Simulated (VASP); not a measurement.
Write the native input for VASP 6.6.1 that does the following.

* Task: single point
* Functional: HSE06
* Potentials or basis: VASP PAW PBE potentials, release 64 (In_d, P)
* Cutoff: 520 eV
* k mesh: 6 × 6 × 6
* Occupations: gaussian, width 0.01 eV
* Spin: no spin polarisation
* Dipole correction: no
* Grid for exact exchange (PRECFOCK): Normal
* Further INCAR settings: ALGO = Normal; EDIFF = 1e-06; NBANDS = 16
* Share of exact exchange: 0.25
* Screening parameter: 0.2079 1/Å

Crystal: InP.

```
In P
1.0
     0.00000    2.95379    2.93902
     2.95379    0.00000    2.93902
     2.95379    2.95379    0.00000
In P
1 1
Direct
  0.00000 0.00000 0.00000
  0.25000 0.25000 0.25000
```

This cell differs from its parent crystal: uniaxial z strain -0.5%.

One way to write it, as run:

POSCAR

```
InP
1.0
    0.0000000000      2.9537876392      2.9390187010
    2.9537876392      0.0000000000      2.9390187010
    2.9537876392      2.9537876392      0.0000000000
In P
1 1
Direct
    0.0000000000      0.0000000000      0.0000000000
    0.2500000000      0.2500000000      0.2500000000
```

INCAR.step1

```
SYSTEM = InP
ALGO = Normal ; EDIFF = 1E-5
ENCUT = 520 ; GGA = PE
ISIF = 2 ; ISMEAR = 0
KPAR = 2 ; LASPH = .TRUE.
LREAL = .FALSE. ; LWAVE = .TRUE.
NBANDS = 16 ; NELM = 80
PREC = Accurate ; SIGMA = 0.01
```

INCAR.step2

```
SYSTEM = InP
ALGO = Normal ; EDIFF = 1E-6
ENCUT = 520 ; GGA = PE
HFSCREEN = 0.2079 ; ISIF = 2
ISMEAR = 0 ; ISTART = 1
KPAR = 2 ; LASPH = .TRUE.
LCHARG = .TRUE. ; LHFCALC = .TRUE.
LREAL = .FALSE. ; LVHAR = .TRUE.
LWAVE = .FALSE. ; NBANDS = 16
NELM = 80 ; PREC = Accurate
PRECFOCK = Normal ; SIGMA = 0.01
```

KPOINTS

```
k-points
0
G
  6 6 6
  0 0 0
```

Potentials or basis: VASP PAW PBE potentials, release 64 (In_d, P).

Command:

```bash
$ cat potpaw_PBE.64/In_d/POTCAR potpaw_PBE.64/P/POTCAR > POTCAR
$ cp INCAR.step1 INCAR
$ mpirun -np 2 vasp_std > vasp.out
$ cp INCAR.step2 INCAR
$ mpirun -np 2 vasp_std > vasp.out
```

It gave:

| Quantity | Value |
| --- | --- |
| Pressure | 0.0 GPa |
| Band gap on the k mesh | 1.37 eV |

Caveat: the cell differs from its parent crystal (uniaxial z strain -0.5%); the PAW data sets were made with another functional, which shifts forces and pressure a little; spin-orbit coupling is left out, which moves the levels of the heavy elements.

It took 16 min on 2 MPI ranks on Intel(R) Xeon(R) 6975P-C (Granite Rapids), on a shared host, peak memory 0.3 GiB a rank.
